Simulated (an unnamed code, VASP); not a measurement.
# LaN: VASP beside the unnamed code

```
CELL_PARAMETERS angstrom
4.13622 0.00000 0.00000
-2.06811 3.58207 0.00000
0.00000 0.00000 5.92259
ATOMIC_POSITIONS crystal
La 0.32669 0.66321 0.99294
La 0.66314 0.33121 0.49260
N 0.32978 0.66414 0.40588
N 0.65846 0.32947 0.90560
```

Alike in both runs: task single point; functional LDA; k mesh 6 × 6 × 4; no spin polarisation.

```csv
,VASP,unnamed code
version,VASP 6.6.1,unnamed code
potentials or method,"VASP PAW LDA potentials, release 64 (La, N), cutoff 520 eV","plane waves, PAW"
occupations,"gaussian, width 0.01 eV",fixed
valence electrons in the cell,32,32
```

|  | VASP | unnamed code | unnamed code less VASP |
| --- | --- | --- | --- |
| rms of the force components (eV/Å) | 0.015 | 0.015 | -0.0002 |

LDA's correlation is that of Perdew and Zunger in VASP and of Perdew and Wang (1992) in the unnamed code. Atom by atom the forces differ by 0.001 eV/Å (rms over components).

Neither program's run includes spin-orbit coupling.
